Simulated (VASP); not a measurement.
**AsSe: single point with PBEsol**

Crystal: AsSe.

```xyz
2
Lattice="1.9488 -1.1251 3.4429 0.0000 2.2503 3.4429 -1.9488 -1.1251 3.4429" Properties=species:S:1:pos:R:3 pbc="T T T"
Se    0.0000    0.0000    2.3962
As    0.0000    0.0000    7.9324
```

The cell was generated, and may not be a known phase.

- Program: VASP 6.6.1
- Task: single point
- Functional: PBEsol
- Potentials or basis: VASP PAW PBE potentials, release 64 (Se, As)
- Cutoff: 400 eV
- k mesh: 8 × 8 × 8
- Occupations: fermi-dirac, width 0.0816 eV
- Spin: no spin polarisation
- Dipole correction: no
- Further INCAR settings: ALGO = Normal; EDIFF = 1e-06; NBANDS = 12

| Item | Value |
| --- | --- |
| Pressure | -0.9 GPa |
| Largest force | 0.768 eV/Å |
| Band gap on the k mesh | zero (an odd number of electrons rules out a gap without spin polarisation) |

Forces in eV/Å, atoms in the order of the input:
```
Se   0.000  0.000  0.768
As   0.000  0.000 -0.768
```

Stress tensor (GPa, compression positive):
```
 0.04  0.00  0.00
 0.00  0.04  0.00
 0.00  0.00 -2.86
```

Levels at points of the mesh, in eV from the Fermi level:
```
           k point  band 3  band 4  band 5  band 6  band 7  band 8
(0.00, 0.00, 0.00)   -3.29   -3.11   -3.11    1.28    1.95    1.95
(0.50, 0.00, 0.00)   -3.40   -3.33   -1.70   -1.21   -0.54   -0.01
(0.50, 0.50, 0.00)   -6.71   -4.88   -4.85    1.39    3.77    4.93
(0.50, 0.50, 0.50)   -2.80   -2.80   -2.04   -0.37   -0.37   -0.08
```

It took 16 s on 1 thread of Intel(R) Xeon(R) Processor (Emerald Rapids) (shared host), peak memory 0.17 GiB.

Caveat: the PAW data sets were made with another functional, which shifts forces and pressure a little; an odd number of electrons without spin polarisation forces a metal; a magnetic or distorted state may lie lower.
